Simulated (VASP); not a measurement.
Here is a VASP 6.6.1 calculation.

Contents of INCAR:

```
PREC     = Accurate       # precision mode
ENCUT    = 520            # plane-wave cutoff, eV
EDIFF    = 1E-6           # SCF threshold, eV
ISMEAR   = -1             # smearing method
SIGMA    = 0.002          # smearing width, eV
LREAL    = Auto         
LASPH    = T              # aspherical terms in the spheres
NELM     = 100            # most SCF steps
ALGO     = Normal         # electronic algorithm
ISIF     = 2              # what is computed and relaxed
LWAVE    = F              # write WAVECAR
LCHARG   = F              # write CHGCAR
GGA      = PS             # functional
NBANDS   = 66             # bands
```

Contents of KPOINTS:

```
Automatic mesh
0
Gamma
  2 2 2
```

Contents of POSCAR:

```
Li2O
1.0
    0.0000000000      4.6100000000      4.6100000000
    4.6100000000      0.0000000000      4.6100000000
    4.6100000000      4.6100000000      0.0000000000
Li O
16 8
Direct
    0.1962689805      0.1327982646      0.0882646421
    0.2998156182      0.3612906725      0.4141540130
    0.0651084599      0.1453470716      0.6451518438
    0.3244034707      0.6218872017      0.7382212581
    0.0827223427      0.6753253796      0.1018112798
    0.4050325380      0.9542733189      0.3314316703
    0.1161713666      0.6630694143      0.5709436009
    0.3460845987      0.8948264642      0.8922451193
    0.6437852495      0.1592733189      0.0843709328
    0.8775488069      0.4271366594      0.3046854664
    0.5954121475      0.1944577007      0.5975379610
    0.9171149675      0.4055314534      0.8036225597
    0.5561279826      0.6141106291      0.1799023861
    0.8753470716      0.9252169197      0.3453470716
    0.6238503254      0.6560412148      0.6849783080
    0.8163557484      0.9418221258      0.7977657267
   -0.0195227766      0.0081127983      0.0156399132
   -0.0420065076      0.0576681128      0.4958676790
   -0.0094685466      0.5540238612     -0.0786442516
   -0.0281019523      0.5300759219      0.4487527115
    0.4950650759      0.0032863341     -0.0146963124
    0.4669631236     -0.0014316703      0.5522559653
    0.4341973970      0.5125488069      0.0077982646
    0.3912364425      0.5068763557      0.5151626898
```

Potentials or basis: VASP PAW PBE potentials, release 64 (Li_sv, O).

Launch:

```sh
$ cat potpaw_PBE.64/Li_sv/POTCAR potpaw_PBE.64/O/POTCAR > POTCAR
$ mpirun -np 1 vasp_std > vasp.out
```

(1) What does it give for the band gap on the k mesh?

(2) What does it give for the largest force?

Answers

(1) 3.99 eV, direct.

(2) 5.349 eV/Å.

Caveat: the k points lie up to 0.59 Å⁻¹ apart; the PAW data sets were made with another functional, which shifts forces and pressure a little.

Cost: the PBEsol single point behind this (24 atoms in its input) took 3 min of wall time on one MPI rank of Intel Xeon Platinum 8488C (Sapphire Rapids). The host was shared with other jobs, which can slow a run.
